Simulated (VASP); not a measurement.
# Al2GaN3 (Cm) in VASP: single point with r2SCAN

Aim: the single point of Al2GaN3 with r2SCAN.

Program: VASP 6.6.1. These are calculated values, not measurements. Logs are shortened: lines on timing, memory, paths and dates and some standing lists are left out, and cuts for length are marked.

## (1) The cell of the first run

It takes space group Cm (No. 8, monoclinic). The conventional cell has a = 11.934 Å, b = 3.256 Å, c = 7.710 Å, α = 90.00°, β = 104.81°, γ = 90.00°. Al (site symmetry m) has 4 N at 1.95 to 1.99 Å within 2.6 Å. Al (site symmetry m) has 4 N at 1.96 to 1.98 Å within 2.6 Å. Within 2.6 Å of Al (site symmetry m) lie 4 N at 1.97 to 1.98 Å. Al (site symmetry m) has 4 N at 1.97 to 1.98 Å within 2.6 Å. Within 2.7 Å of Ga (site symmetry m) lie 4 N at 2.01 to 2.03 Å. Within 2.7 Å of Ga (site symmetry m) lie 4 N at 2.01 to 2.04 Å. Within 2.6 Å of N (site symmetry m) lie 3 Al at 1.97 Å and 1 Ga at 2.03 Å. N (site symmetry m) has 3 Al at 1.97 to 1.98 Å and 1 Ga at 2.04 Å within 2.6 Å.

## (2) Single point, r2SCAN (equal strain along all axes, cell held: +4.0 %, then relaxed in part)

Input file POSCAR:

```
Al2GaN3
1.0
    5.9668951090     -1.6282455409      0.0000838664
    5.9668951090      1.6282455409      0.0000838664
   -1.9711446087      0.0000000000      7.4536965371
Al Ga N
4 2 6
Direct
    0.9441621743      0.9441621743      0.3894429285
    0.8887075682      0.8887075682      0.7771856451
    0.2226155739      0.2226155739      0.4444702351
    0.5541033629      0.5541033629      0.1131736144
    0.2773458305      0.2773458305      0.0573073534
    0.6098328850      0.6098328850      0.7215856879
    0.1477530891      0.1477530891      0.1850017897
    0.4815222361      0.4815222361      0.8524134126
    0.8182375701      0.8182375701      0.5151629409
    0.7645643260      0.7645643260      0.9015401990
    0.0950417405      0.0950417405      0.5643027971
    0.4314786434      0.4314786434      0.2432143864
```

Input file INCAR.step1:

```
SYSTEM = Al2GaN3
PREC     = Accurate       ! precision mode
ENCUT    = 520            ! plane-wave cutoff, eV
ISMEAR   = 0              ! smearing method
SIGMA    = 0.02           ! smearing width, eV
LREAL    = .False.        ! projectors in reciprocal space
LASPH    = .True.         ! aspherical terms in the spheres
NELM     = 80             ! most SCF steps
NBANDS   = 46             ! bands
GGA      = PE             ! functional
ALGO     = Normal         ! electronic algorithm
EDIFF    = 1E-4           ! SCF threshold, eV
LWAVE    = .True.         ! write WAVECAR
LCHARG   = .False.        ! write CHGCAR
```

Input file INCAR.step2:

```
SYSTEM = Al2GaN3
PREC     = Accurate       ! precision mode
ENCUT    = 520            ! plane-wave cutoff, eV
EDIFF    = 1E-7           ! SCF threshold, eV
ISMEAR   = 0              ! smearing method
SIGMA    = 0.02           ! smearing width, eV
LREAL    = .False.        ! projectors in reciprocal space
LASPH    = .True.         ! aspherical terms in the spheres
NELM     = 80             ! most SCF steps
ALGO     = Normal         ! electronic algorithm
ISIF     = 2              ! what is computed and relaxed
LWAVE    = .False.        ! write WAVECAR
LCHARG   = .True.         ! write CHGCAR
METAGGA  = R2SCAN         ! meta-GGA
LMIXTAU  = .True.       
LELF     = .True.         ! ELF
LVHAR    = .True.       
NBANDS   = 46             ! bands
ISTART   = 1
```

Input file KPOINTS:

```
regular mesh
0
Gamma
  8 8 4
  0 0 0
```

Potentials or basis: VASP PAW PBE potentials, release 64 (Al, Ga_d, N).

On the command line:

```bash
cat potpaw_PBE.64/Al/POTCAR potpaw_PBE.64/Ga_d/POTCAR potpaw_PBE.64/N/POTCAR > POTCAR
cp INCAR.step1 INCAR
mpirun -np 1 vasp_std > vasp.out
cp INCAR.step2 INCAR
mpirun -np 1 vasp_std > vasp.out
```

OUTCAR:

```text
SYSTEM = Al2GaN3
   PREC = Accurate
   ENCUT = 520
   EDIFF = 1E-7
   ISMEAR = 0
   LREAL = .False.
   LASPH = .True.
   NELM = 80
   ISIF = 2
   METAGGA = R2SCAN
   ISTART = 1

 ion  position               nearest neighbor table
   1  0.944  0.944  0.389-  11 1.95  12 1.96  12 1.96   9 1.99   4 3.22   4 3.22   2 3.22   3 3.22
                             3 3.22   3 3.24
   2  0.889  0.889  0.777-  10 1.96   8 1.97   8 1.97   9 1.98   1 3.22   3 3.25   3 3.25   4 3.26
                             4 3.26
   3  0.223  0.223  0.444-   7 1.97  11 1.97   9 1.98   9 1.98   1 3.22   1 3.22   1 3.24   2 3.25
                             2 3.25   4 3.25   4 3.25
   4  0.554  0.554  0.113-   7 1.97   7 1.97  12 1.97   8 1.98   1 3.22   1 3.22   3 3.25   3 3.25
                             2 3.26   2 3.26
   5  0.277  0.277  0.057-  10 2.01  10 2.01  12 2.02   7 2.03
   6  0.610  0.610  0.722-  10 2.01  11 2.01  11 2.01   8 2.04
   7  0.148  0.148  0.185-   3 1.97   4 1.97   4 1.97   5 2.03
   8  0.482  0.482  0.852-   2 1.97   2 1.97   4 1.98   6 2.04
   9  0.818  0.818  0.515-   2 1.98   3 1.98   3 1.98   1 1.99
  10  0.765  0.765  0.902-   2 1.96   5 2.01   5 2.01   6 2.01
  11  0.095  0.095  0.564-   1 1.95   3 1.97   6 2.01   6 2.01
  12  0.431  0.431  0.243-   1 1.96   1 1.96   4 1.97   5 2.02

  LATTYP: Found a base centered monoclinic cell.
 ALAT       =    11.9337902192
 B/A-ratio  =     0.2728798665
 C/A-ratio  =     0.6460586893
 COS(beta)  =    -0.2556495499

  Lattice vectors:

 A1 = (   5.9668951090,  -1.6282455409,   0.0000838664)
 A2 = (   5.9668951090,   1.6282455409,   0.0000838664)
 A3 = (  -1.9711446087,   0.0000000000,   7.4536965371)

Analysis of symmetry for initial positions (statically):
=====================================================================
 Subroutine PRICEL returns:
 Original cell was already a primitive cell.

 Routine SETGRP: Setting up the symmetry group for a
 base centered monoclinic supercell.

 Subroutine GETGRP returns: Found  2 space group operations
 (whereof  2 operations were pure point group operations)
 out of a pool of  4 trial point group operations.

The static configuration has the point symmetry C_1h.

Analysis of symmetry for dynamics (positions and initial velocities):
=====================================================================
 Subroutine PRICEL returns:
 Original cell was already a primitive cell.

 Routine SETGRP: Setting up the symmetry group for a
 base centered monoclinic supercell.

 Subroutine GETGRP returns: Found  2 space group operations
[... 136 lines left out ...]
   EMIN   =  10.00;   EMAX   =-10.00  energy-range for DOS
   EFERMI =   0.00;   METHOD = LEGACY
   ISMEAR =     0;   SIGMA  =   0.02  broadening in eV -4-tet -1-fermi 0-gaus
   EFERMI_NEDOS =   21; number of points for ismear=-14 and -15
   IALGO  =     38    algorithm
   IMIX   =      4    mixing-type and parameters
     AMIX     =   0.40;   BMIX     =  1.00
     AMIX_MAG =   1.60;   BMIX_MAG =  1.00
  volume/ion in A,a.u.               =      12.07        81.45
  Fermi-wavevector in a.u.,A,eV,Ry     =   1.272391  2.404470 22.027545  1.618979
  Thomas-Fermi vector in A             =   2.405272
   LORBIT       =      0    0 simple, 1 ext, 2 COOP (PROOUT), +10 PAW based schemes
   METAGGA = R2SCAN    functional components
   LHFCALC =     F    Hartree Fock is set to
   AEXX    =    0.0000 exact exchange contribution
   IVDW    =     0    specifies the selected vdW correction
   LEPSILON=     F    determine dielectric tensor
   LRPA    =     F    only Hartree local field effects (RPA)
 non-spin polarized calculation
 Gauss-broadening in eV      SIGMA  =   0.02
  energy-cutoff  :      520.00
  volume of cell :      144.83
 maximum number of plane-waves:      3920
 NGX is ok and might be reduce to    48

 number of electron      68.0000007 magnetization

 Free energy of the ion-electron system (eV)
  ---------------------------------------------------
  ext. energy  EPLUGINS =         0.00000000
  ---------------------------------------------------
  free energy    TOTEN  =      -119.61442575 eV

  energy without entropy =     -119.61442575  energy(sigma->0) =     -119.61442575

 E-fermi :   4.6371     XC(G=0): -11.2792

 val. band max:        4.4829949974   @ k =   0.0000   0.0000   0.0000
 cond. band min:       7.4587033743   @ k =   0.0000   0.0000   0.0000
 fundamental gap:      2.9757083768
 Fermi energy:         4.6370975650

 k-point     1 :       0.0000    0.0000    0.0000
  band No.  band energies     occupation
      1     -10.9902      2.00000
      2     -10.2943      2.00000
      3      -9.9912      2.00000
      4      -9.7903      2.00000
      5      -9.6806      2.00000
      6      -9.2761      2.00000
[... 1165 lines left out ...]
     45      13.8039      0.00000
     46      14.0829      0.00000

 [... further k-points ...]

------------------------ aborting loop because EDIFF is reached ----------------------------------------

  FORCE on cell =-STRESS in cart. coord.  units (eV):
  Direction    XX          YY          ZZ          XY          YZ          ZX
  --------------------------------------------------------------------------------------
  -------------------------------------------------------------------------------------
  Total      -16.9820291    -17.5970777    -17.3848157      0.0000000      0.0000000     -0.2905178
  in kB     -187.8575029   -194.6612532   -192.3131829      0.0000000      0.0000000     -3.2137477
  external PRESSURE =    -191.6106463 kB  Pullay stress =       0.0000000 kB

 VOLUME and BASIS-vectors are now :
 -----------------------------------------------------------------------------
  energy-cutoff  :      520.00
  volume of cell :      144.83
      direct lattice vectors                 reciprocal lattice vectors
     5.966895109 -1.628245541  0.000083866     0.083795363 -0.307078992  0.022159847
     5.966895109  1.628245541  0.000083866     0.083795363  0.307078992  0.022159847
    -1.971144609  0.000000000  7.453696537    -0.000001886  0.000000000  0.134161121

 POSITION                                       TOTAL-FORCE (eV/Angst)
 -----------------------------------------------------------------------------------
     10.49978      0.00000      2.90295        -0.003286      0.000000      0.002755
      9.07370      0.00000      5.79306        -0.003776      0.000000      0.001740
      1.78053      0.00000      3.31298        -0.001609      0.000000     -0.002508
      6.38947      0.00000      0.84365        -0.008565      0.000000      0.005473
      3.19683      0.00000      0.42720        -0.008008      0.000000      0.012621
      5.85527      0.00000      5.37858        -0.008837      0.000000      0.007414
      1.39859      0.00000      1.37897        -0.047807      0.000000      0.026279
      4.06616      0.00000      6.35371        -0.048340      0.000000      0.023955
      8.74921      0.00000      3.84001         0.006656      0.000000     -0.004265
      7.34708      0.00000      6.71994         0.061975      0.000000     -0.034052
      0.02189      0.00000      4.20616         0.011165      0.000000     -0.076496
      4.66976      0.00000      1.81292         0.050431      0.000000      0.037085
 -----------------------------------------------------------------------------------
    total drift:                               -0.007132      0.000000      0.014123

  FREE ENERGIE OF THE ION-ELECTRON SYSTEM (eV)
  ---------------------------------------------------
  free  energy   TOTEN  =      -119.6144257523 eV

  energy  without entropy=     -119.6144257523  energy(sigma->0) =     -119.61442575
```

OSZICAR.step1:

```text
N       E                     dE             d eps       ncg     rms          rms(c)
DAV:   1     0.674226611819E+03    0.67423E+03   -0.29758E+04  8060   0.192E+03
DAV:   2     0.343773696990E+02   -0.63985E+03   -0.59309E+03  8218   0.566E+02
DAV:   3    -0.868471090301E+02   -0.12122E+03   -0.11832E+03  8108   0.175E+02
DAV:   4    -0.956338350316E+02   -0.87867E+01   -0.87176E+01 10256   0.521E+01
DAV:   5    -0.958072049816E+02   -0.17337E+00   -0.17260E+00  8916   0.749E+00    0.194E+01
DAV:   6    -0.829589617195E+02    0.12848E+02   -0.48036E+01 11980   0.515E+01    0.628E+00
DAV:   7    -0.832432144776E+02   -0.28425E+00   -0.40884E+00  8168   0.110E+01    0.480E+00
DAV:   8    -0.832268143583E+02    0.16400E-01   -0.58293E-01 11986   0.605E+00    0.108E+00
DAV:   9    -0.831930402895E+02    0.33774E-01   -0.14086E-01 11176   0.430E+00    0.604E-01
DAV:  10    -0.831935765693E+02   -0.53628E-03   -0.18853E-02  8310   0.645E-01    0.290E-01
DAV:  11    -0.831944835666E+02   -0.90700E-03   -0.21989E-03  9912   0.284E-01    0.580E-02
DAV:  12    -0.831944602797E+02    0.23287E-04   -0.36229E-04  8042   0.200E-01
   1 F= -.83194460E+02 E0= -.83194460E+02  d E =-.346891E-13
```

Run time: 32 min. Hardware: 1 thread of Intel Xeon 6975P-C (Granite Rapids), shared host; peak memory 0.66 GiB.

What came out:

```
Free energy            : -119.6144 eV
Pressure               : -19.2 GPa
Largest force          : 0.077 eV/Å
Band gap on the k mesh : 2.98 eV
```

Forces in eV/Å, atoms in the order of the input:
```
Al  -0.003  0.000  0.003
Al  -0.004  0.000  0.002
Al  -0.002  0.000 -0.003
Al  -0.009  0.000  0.005
Ga  -0.008  0.000  0.013
Ga  -0.009  0.000  0.007
N   -0.048  0.000  0.026
N   -0.048  0.000  0.024
N    0.007  0.000 -0.004
N    0.062  0.000 -0.034
N    0.011  0.000 -0.076
N    0.050  0.000  0.037
```

Stress tensor (GPa, compression positive):
```
-18.79   0.00  -0.32
  0.00 -19.47   0.00
 -0.32   0.00 -19.23
```

Caveat: the cell differs from its parent crystal (equal strain along all axes, cell held: +4.0 %, then relaxed in part); the cell stands under tension; the PAW data sets were made with another functional, which shifts forces and pressure a little.
